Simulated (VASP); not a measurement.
Set up this calculation in VASP 6.6.1, as the native input.

| Item | Value |
| --- | --- |
| Task | single point |
| Functional | PBE |
| Potentials or basis | VASP PAW PBE potentials, release 64 (Mg, Se) |
| Cutoff | 600 eV |
| k mesh | 4 × 4 × 4 |
| Occupations | fermi-dirac, width 0.051704 eV |
| Spin | no spin polarisation |
| Dipole correction | no |
| Further INCAR settings | ALGO = Normal; EDIFF = 1e-06; NBANDS = 11 |

The structure of MgSe lies in POSCAR:

```
MgSe
1.0
    0.0000000000      2.9689276942      2.9689276942
    2.9689276942      0.0000000000      2.9689276942
    2.9689276942      2.9689276942      0.0000000000
Mg Se
1 1
Direct
    0.0000000000      0.0000000000      0.0000000000
    0.2500000000      0.2500000000      0.2500000000
```

These files were run (other wordings do the same):

INCAR

```
  PREC = Accurate
  ENCUT = 600
  EDIFF = 1E-6
  ISMEAR = -1
  SIGMA = 0.051703999572871064
  LREAL = F
  LASPH = T
  NELM = 120
  ALGO = Normal
  ISIF = 2
  LWAVE = F
  LCHARG = T
  GGA = PE
  LELF = T
  LVHAR = T
  NBANDS = 11
  GGA_COMPAT = F
```

KPOINTS

```
regular mesh
0
Gamma
  4 4 4
```

Potentials or basis: VASP PAW PBE potentials, release 64 (Mg, Se).

Command:

```sh
$ cat potpaw_PBE.64/Mg/POTCAR potpaw_PBE.64/Se/POTCAR > POTCAR
$ mpirun -np 1 vasp_std > vasp.out
```

It gave:

```json
{"Pressure": "1.4 GPa", "Band gap on the k mesh": "2.65 eV, direct"}
```

Caveat: the k points lie up to 0.46 Å⁻¹ apart.

It used 25 s of CPU time on 1 thread of AMD EPYC 7R13 Processor (Zen 3), on a shared host.
